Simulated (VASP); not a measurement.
# ScAlN2 (P3m1) in VASP: notebook

ScAlN2 is run at these levels: PBE; tasks: single point.

Program: VASP 6.6.1. These are calculated values, not measurements. Logs are shortened: lines on timing, memory, paths and dates and some standing lists are left out, and cuts for length are marked.

## 1. The cell of the first run

It takes space group P3m1 (No. 156, trigonal). The conventional cell has a = 3.208 Å, b = 3.208 Å, c = 4.988 Å, α = 90.00°, β = 90.00°, γ = 120.00°. Al (site symmetry 3m) has 4 N at 1.81 to 1.91 Å within 2.4 Å. Sc (site symmetry 3m) has 4 N at 1.95 to 2.08 Å within 2.6 Å. N (site symmetry 3m) has 1 Al at 1.81 Å and 3 Sc at 1.95 Å within 2.4 Å. Within 2.5 Å of N (site symmetry 3m) lie 3 Al at 1.91 Å and 1 Sc at 2.08 Å.

## 2. Single point, PBE (11.11 Å³/atom)

Input file INCAR:

```
SYSTEM = ScAlN2
  PREC = Accurate
  ENCUT = 600
  EDIFF = 1E-6
  ISMEAR = 0
  SIGMA = 0.01
  LREAL = .FALSE.
  LASPH = .TRUE.
  NELM = 120
  ALGO = Normal
  ISIF = 2
  LWAVE = .FALSE.
  LCHARG = .TRUE.
  GGA = PE
  LELF = .TRUE.
  LVHAR = .TRUE.
  NBANDS = 20
  GGA_COMPAT = .FALSE.
```

Input file KPOINTS:

```
Automatic mesh
0
G
  6 6 2
  0 0 0
```

Input file POSCAR:

```
ScAlN2
1.0
    3.2076430743      0.0000000000      0.0000000000
   -1.6038215371      2.7779003886      0.0000000000
    0.0000000000      0.0000000000      4.9883390852
Al Sc N
1 1 2
Direct
    0.3333333333      0.6666666667     -0.0010057902
    0.6666666667      0.3333333333      0.4856997081
    0.3333333333      0.6666666667      0.3620601104
    0.6666666667      0.3333333333      0.9032459717
```

Potentials or basis: VASP PAW PBE potentials, release 64 (Al, Sc_sv, N).

Launch:

```console
$ cat potpaw_PBE.64/Al/POTCAR potpaw_PBE.64/Sc_sv/POTCAR potpaw_PBE.64/N/POTCAR > POTCAR
$ mpirun -np 1 vasp_std > vasp.out
```

OUTCAR:

```text
SYSTEM = ScAlN2
   PREC = Accurate
   ENCUT = 600
   EDIFF = 1E-6
   ISMEAR = 0
   LREAL = .FALSE.
   LASPH = .TRUE.
   NELM = 120
   ISIF = 2
   GGA = PE

 ion  position               nearest neighbor table
   1  0.333  0.667  0.999-   3 1.81   4 1.91   4 1.91   4 1.91   2 3.05   2 3.05   2 3.05   2 3.16
                             2 3.16   2 3.16
   2  0.667  0.333  0.486-   3 1.95   3 1.95   3 1.95   4 2.08   1 3.05   1 3.05   1 3.05   1 3.16
                             1 3.16   1 3.16
   3  0.333  0.667  0.362-   1 1.81   2 1.95   2 1.95   2 1.95
   4  0.667  0.333  0.903-   1 1.91   1 1.91   1 1.91   2 2.08

  LATTYP: Found a hexagonal cell.
 ALAT       =     3.2076430743
 C/A-ratio  =     1.5551415696

  Lattice vectors:

 A1 = (   3.2076430743,   0.0000000000,   0.0000000000)
 A2 = (  -1.6038215371,   2.7779003886,   0.0000000000)
 A3 = (   0.0000000000,   0.0000000000,   4.9883390852)

Analysis of symmetry for initial positions (statically):
=====================================================================
 Subroutine PRICEL returns:
 Original cell was already a primitive cell.

 Routine SETGRP: Setting up the symmetry group for a
 hexagonal supercell.

 Subroutine GETGRP returns: Found  6 space group operations
 (whereof  6 operations were pure point group operations)
 out of a pool of 24 trial point group operations.

The static configuration has the point symmetry C_3v.

Analysis of symmetry for dynamics (positions and initial velocities):
=====================================================================
 Subroutine PRICEL returns:
 Original cell was already a primitive cell.

 Routine SETGRP: Setting up the symmetry group for a
 hexagonal supercell.

 Subroutine GETGRP returns: Found  6 space group operations
 (whereof  6 operations were pure point group operations)
 out of a pool of 24 trial point group operations.

The dynamic configuration has the point symmetry C_3v.

 Subroutine INISYM returns: Found  6 space group operations
 (whereof  6 operations are pure point group operations),
 and found     1 'primitive' translations

----------------------------------------------------------------------------------------

                                     Primitive cell

  volume of cell :      44.4487

  direct lattice vectors                    reciprocal lattice vectors
     3.207643074  0.000000000  0.000000000     0.311755385  0.179992055  0.000000000
    -1.603821537  2.777900389  0.000000000     0.000000000  0.359984110  0.000000000
     0.000000000  0.000000000  4.988339085     0.000000000  0.000000000  0.200467527

  length of vectors
     3.207643074  3.207643074  4.988339085     0.359984110  0.359984110  0.200467527

  position of ions in fractional coordinates (direct lattice)
     0.333333333  0.666666667  0.998994210
     0.666666667  0.333333333  0.485699708
     0.333333333  0.666666667  0.362060110
     0.666666667  0.333333333  0.903245972

  ion indices of the primitive-cell ions
   primitive index   ion index
                 1           1
                 2           2
                 3           3
                 4           4

----------------------------------------------------------------------------------------

 KPOINTS: Automatic mesh

Automatic generation of k-mesh.
 Grid dimensions read from file:
 generate k-points for:    6    6    2

 Generating k-lattice:

  Cartesian coordinates                     Fractional coordinates (reciprocal lattice)
     0.051959231  0.029998676  0.000000000     0.166666667 -0.000000000  0.000000000
     0.000000000  0.059997352  0.000000000     0.000000000  0.166666667  0.000000000
     0.000000000  0.000000000  0.100233763     0.000000000  0.000000000  0.500000000

  Length of vectors
     0.059997352  0.059997352  0.100233763

  Shift w.r.t. Gamma in fractional coordinates (k-lattice)
     0.000000000  0.000000000  0.000000000

 Subroutine IBZKPT returns following result:
 ===========================================

 Found     14 irreducible k-points:

 Following reciprocal coordinates:
            Coordinates               Weight
  0.000000  0.000000  0.000000      1.000000
  0.166667 -0.000000  0.000000      6.000000
  0.333333 -0.000000  0.000000      6.000000
  0.500000 -0.000000  0.000000      3.000000
  0.166667  0.166667  0.000000      6.000000
  0.333333  0.166667  0.000000     12.000000
  0.333333  0.333333  0.000000      2.000000
  0.000000  0.000000  0.500000      1.000000
  0.166667 -0.000000  0.500000      6.000000
  0.333333 -0.000000  0.500000      6.000000
  0.500000 -0.000000  0.500000      3.000000
  0.166667  0.166667  0.500000      6.000000
  0.333333  0.166667  0.500000     12.000000
  0.333333  0.333333  0.500000      2.000000
   k-points           NKPTS =     14   k-points in BZ     NKDIM =     14   number of bands    NBANDS=     20
   number of dos      NEDOS =    301   number of ions     NIONS =      4
   total plane-waves  NPLWV =  31360
   dimension x,y,z NGX =    28 NGY =   28 NGZ =   40
   dimension x,y,z NGXF=    56 NGYF=   56 NGZF=   80
   ions per type =               1   1   2
   NGX,Y,Z   is equivalent  to a cutoff of  14.51, 14.51, 13.33 a.u.
   NGXF,Y,Z  is equivalent  to a cutoff of  29.02, 29.02, 26.66 a.u.
 SYSTEM =  ScAlN2
   PREC   = accura    normal or accurate (medium, high low for compatibility)
   ISTART =      0    job   : 0-new  1-cont  2-samecut
   ICHARG =      2    charge: 1-file 2-atom 10-const
   ISPIN  =      1    spin polarized calculation?
   LNONCOLLINEAR =      F non collinear calculations
   LSORBIT =      F    spin-orbit coupling
   LASPH  =      T    aspherical Exc in radial PAW
   ENCUT  =  600.0 eV  44.10 Ry    6.64 a.u.   6.41  6.41  9.96*2*pi/ulx,y,z
   NELM   =    120;   NELMIN=  2; NELMDL= -5     # of ELM steps
   EDIFF  = 0.1E-05   stopping-criterion for ELM
   LREAL  =      F    real-space projection
   EDIFFG = 0.1E-04   stopping-criterion for IOM
   NSW    =      0    number of steps for IOM
   IBRION =     -1    ionic relax: 0-MD 1-quasi-New 2-CG
   NFREE  =      0    steps in history (QN), initial steepest desc. (CG)
   ISIF   =      2    stress and relaxation
   ISYM   =      2    0-nonsym 1-usesym 2-fastsym
   POTIM  = 0.5000    time-step for ionic-motion
   TEBEG  =    0.0;   TEEND  =   0.0 temperature during run
   PSTRESS=    0.0 pullay stress
   NELECT =      24.0000    total number of electrons
   NUPDOWN=      -1.0000    fix difference up-down
   EMIN   =  10.00;   EMAX   =-10.00  energy-range for DOS
   EFERMI =   0.00;   METHOD = LEGACY
   ISMEAR =     0;   SIGMA  =   0.01  broadening in eV -4-tet -1-fermi 0-gaus
   EFERMI_NEDOS =   21; number of points for ismear=-14 and -15
   IALGO  =     38    algorithm
   IMIX   =      4    mixing-type and parameters
     AMIX     =   0.40;   BMIX     =  1.00
     AMIX_MAG =   1.60;   BMIX_MAG =  1.00
  volume/ion in A,a.u.               =      11.11        74.99
  Fermi-wavevector in a.u.,A,eV,Ry     =   1.333089  2.519172 24.179257  1.777125
  Thomas-Fermi vector in A             =   2.461974
   LORBIT       =      0    0 simple, 1 ext, 2 COOP (PROOUT), +10 PAW based schemes
   GGA     = PE    functional components
   LHFCALC =     F    Hartree Fock is set to
   AEXX    =    0.0000 exact exchange contribution
   IVDW    =     0    specifies the selected vdW correction
   LEPSILON=     F    determine dielectric tensor
   LRPA    =     F    only Hartree local field effects (RPA)
 non-spin polarized calculation
 Gauss-broadening in eV      SIGMA  =   0.01
  energy-cutoff  :      600.00
  volume of cell :       44.45
 maximum number of plane-waves:      1496
 NGX is ok and might be reduce to    28
   NGX = 13   NGY = 13   NGZ = 19

 number of electron      24.0000000 magnetization

 Free energy of the ion-electron system (eV)
  ---------------------------------------------------
  ext. energy  EPLUGINS =         0.00000000
  ---------------------------------------------------
  free energy    TOTEN  =       -31.93500967 eV

  energy without entropy =      -31.93500967  energy(sigma->0) =      -31.93500967

 E-fermi :   5.2389     XC(G=0): -11.1744

 val. band max:        5.0796640631   @ k =   0.3333   0.3333   0.5000
 cond. band min:       8.3769375934   @ k =   0.3333   0.3333   0.5000
 fundamental gap:      3.2972735302
 Fermi energy:         5.2388942576

 k-point     1 :       0.0000    0.0000    0.0000
  band No.  band energies     occupation
      1     -41.2801      2.00000
      2     -20.1529      2.00000
      3     -19.8553      2.00000
      4     -19.8553      2.00000
      5      -9.1427      2.00000
      6      -6.9390      2.00000
[... 12 lines left out ...]
     19      14.3240      0.00000
     20      15.8579      0.00000

 k-point     2 :       0.1667   -0.0000    0.0000
  band No.  band energies     occupation
      1     -41.2622      2.00000
      2     -20.1431      2.00000
      3     -20.0136      2.00000
      4     -19.8896      2.00000
      5      -8.8213      2.00000
      6      -6.8002      2.00000
[... 12 lines left out ...]
     19      14.5224      0.00000
     20      15.4605      0.00000

 k-point     3 :       0.3333   -0.0000    0.0000
  band No.  band energies     occupation
      1     -41.2261      2.00000
      2     -20.3717      2.00000
      3     -20.0632      2.00000
      4     -19.9573      2.00000
      5      -8.0639      2.00000
      6      -6.6164      2.00000
[... 12 lines left out ...]
     19      14.3780      0.00000
     20      16.4778      0.00000

 k-point     4 :       0.5000   -0.0000    0.0000
  band No.  band energies     occupation
      1     -41.2079      2.00000
      2     -20.5242      2.00000
      3     -20.0417      2.00000
      4     -19.9907      2.00000
      5      -7.5550      2.00000
      6      -6.6279      2.00000
[... 199 lines left out ...]
 k-point    13 :       0.3333    0.1667    0.5000
  band No.  band energies     occupation
      1     -41.2078      2.00000
      2     -20.4525      2.00000
      3     -20.0711      2.00000
      4     -20.0498      2.00000
      5      -7.3298      2.00000
      6      -6.6937      2.00000
[... 12 lines left out ...]
     19      14.8762      0.00000
     20      16.2271      0.00000

 k-point    14 :       0.3333    0.3333    0.5000
  band No.  band energies     occupation
      1     -41.1987      2.00000
      2     -20.4218      2.00000
      3     -20.1999      2.00000
      4     -20.0394      2.00000
      5      -7.0954      2.00000
      6      -6.6420      2.00000
[... 12 lines left out ...]
     19      14.4707      0.00000
     20      17.2896      0.00000

------------------------ aborting loop because EDIFF is reached ----------------------------------------

  FORCE on cell =-STRESS in cart. coord.  units (eV):
  Direction    XX          YY          ZZ          XY          YZ          ZX
  --------------------------------------------------------------------------------------
  -------------------------------------------------------------------------------------
  Total        7.2122031      7.2122031      6.9152984      0.0000000      0.0000000     -0.0000000
  in kB      259.9679778    259.9679778    249.2658810      0.0000000      0.0000000     -0.0000000
  external PRESSURE =     256.4006122 kB  Pullay stress =       0.0000000 kB

 VOLUME and BASIS-vectors are now :
 -----------------------------------------------------------------------------
  energy-cutoff  :      600.00
  volume of cell :       44.45
      direct lattice vectors                 reciprocal lattice vectors
     3.207643074  0.000000000  0.000000000     0.311755385  0.179992055  0.000000000
    -1.603821537  2.777900389  0.000000000     0.000000000  0.359984110  0.000000000
     0.000000000  0.000000000  4.988339085     0.000000000  0.000000000  0.200467527

 POSITION                                       TOTAL-FORCE (eV/Angst)
 -----------------------------------------------------------------------------------
     -0.00000      1.85193      4.98332        -0.000000     -0.000000     -0.674784
      1.60382      0.92597      2.42283         0.000000     -0.000000      0.424210
     -0.00000      1.85193      1.80608         0.000000     -0.000000      0.040176
      1.60382      0.92597      4.50570        -0.000000      0.000000      0.210399
 -----------------------------------------------------------------------------------
    total drift:                               -0.000000      0.000000     -0.000285

  FREE ENERGIE OF THE ION-ELECTRON SYSTEM (eV)
  ---------------------------------------------------
  free  energy   TOTEN  =       -31.9350096710 eV

  energy  without entropy=      -31.9350096710  energy(sigma->0) =      -31.93500967
```

Run time: 10 s. Hardware: 1 thread of Intel Xeon 6975P-C (Granite Rapids), shared host; peak memory 0.18 GiB.

What came out:

```
Free energy            : -31.9350 eV
Pressure               : 25.6 GPa
Largest force          : 0.675 eV/Å
Band gap on the k mesh : 3.30 eV
```

Forces in eV/Å, atoms in the order of the input:
```
Al   0.000  0.000 -0.675
Sc   0.000  0.000  0.424
N    0.000  0.000  0.040
N    0.000  0.000  0.210
```

Levels at points of the mesh, in eV from the valence-band top:
| k point | band 8 | band 9 | band 10 | band 11 | band 12 | band 13 | band 14 | band 15 | band 16 | band 17 |
| --- | --- | --- | --- | --- | --- | --- | --- | --- | --- | --- |
| (0.00, 0.00, 0.00) | -1.75 | -1.75 | -0.72 | -0.72 | -0.44 | 3.96 | 5.37 | 5.37 | 7.35 | 8.74 |
| (0.50, 0.00, 0.00) | -3.01 | -1.98 | -1.64 | -0.64 | -0.24 | 3.84 | 5.29 | 6.03 | 6.03 | 7.24 |
| (0.00, 0.00, 0.50) | -1.82 | -1.82 | -1.51 | -0.72 | -0.72 | 5.55 | 5.79 | 5.79 | 6.84 | 8.68 |
| (0.50, 0.00, 0.50) | -2.88 | -1.98 | -1.96 | -0.29 | -0.23 | 3.99 | 5.11 | 6.08 | 6.32 | 7.64 |

Caveat: the k points lie up to 0.63 Å⁻¹ apart.

[end of part 1 of 2]
